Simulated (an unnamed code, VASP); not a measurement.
**One calculation of AlNi, two programs**

The input INCAR:

```
  ALGO = Fast
  EDIFF = 1E-6
  ENCUT = 520
  GGA = PE
  ISIF = 2
  ISMEAR = 0
  LASPH = T
  LCHARG = F
  LREAL = F
  LWAVE = F
  NBANDS = 28
  NELM = 100
  PREC = Accurate
  SIGMA = 0.15
```

Contents of KPOINTS:

```
k-points
0
Gamma
  15 15 5
```

The input POSCAR:

```
AlNi
1.0
    0.0000000000     -2.8927237813      0.0000000000
    0.0000000000      0.0000000000     -2.8927237813
   11.8781713440      0.0000000000      0.0000000000
Al Ni
3 3
Direct
    1.0000000000      0.0000000000      0.5479486968
    1.0000000000      0.0000000000      0.0608831885
    1.0000000000      0.0000000000      0.3044159427
    0.5000000000      0.5000000000      0.6697150738
    0.5000000000      0.5000000000      0.1826495656
    0.5000000000      0.5000000000      0.4261823197
```

Input for the unnamed code:

```yaml
crystal:
  lattice:
    - [0.0, -2.8927237813, 0.0]
    - [0.0, 0.0, -2.8927237813]
    - [11.878171344, 0.0, 0.0]
  atoms:
    - { symbol: Al, position: [1.0, 0.0, 0.5479486968] }
    - { symbol: Al, position: [1.0, 0.0, 0.0608831885] }
    - { symbol: Al, position: [1.0, 0.0, 0.3044159427] }
    - { symbol: Ni, position: [0.5, 0.5, 0.6697150738] }
    - { symbol: Ni, position: [0.5, 0.5, 0.1826495656] }
    - { symbol: Ni, position: [0.5, 0.5, 0.4261823197] }
basis:
  ecutwfc: 520.0
kpoints:
  mp_grid: { grid: [15, 15, 5] }
hamiltonian:
  xc: pbe
  pseudopotentials: { kind: paw, paw: { folder: soft_1 } }
scf:
  occupations: { method: gaussian, width: 0.15 }
output:
  forces: true
  stress: true
  eigenvalues: true
```

Alike in both runs: task single point; functional PBE; k mesh 15 × 15 × 5; occupations gaussian, width 0.15 eV; no spin polarisation.

|  | VASP | unnamed code |
| --- | --- | --- |
| version | VASP 6.6.1 | unnamed code |
| potentials or method | VASP PAW PBE potentials, release 64 (Al, Ni) | scalar-relativistic, plane waves, PAW |
| plane-wave cutoff (eV) | 520 | 520 |
| valence electrons in the cell | 39 | 63 |

The unnamed code gave:

- gap on the k mesh at the Fermi level (eV): none
- pressure (GPa): -4.1
- traceless stress, the component that is largest in VASP (GPa): 1.89
- rms of the force components (eV/Å): 0.287

What did VASP give for the same quantities?

gap on the k mesh at the Fermi level (eV): none; pressure (GPa): -4.1; traceless stress, the component that is largest in VASP (GPa): 1.85; rms of the force components (eV/Å): 0.283.

Atom by atom the forces differ by 0.004 eV/Å (rms over components). A gap of «none» marks a metal or a gap that the smearing closes. VASP's potentials hold 39 valence electrons a cell and the unnamed code's 63, so a difference there can come from the potentials and not from the codes.

Cost of the runs:

|  | unnamed code | VASP |
| --- | --- | --- |
| wall time | 14 s | not given |
| run on | 4 threads | 1 core |
| processor | Intel Xeon Gold 6455B (Sapphire Rapids) | Intel Xeon Platinum 8488C (Sapphire Rapids) |
| launch command | `dft run input.yaml --threads 4 --pin off --max-ram 8192MiB --backend cpu --events-out ev --progress --plain --runs-dir out` | `mpirun -np 1 vasp_std > vasp.out` |

Each time is that of a single run on a shared host, so it is rough. A run may also have computed things that aren't shown. The unnamed code was a development build.
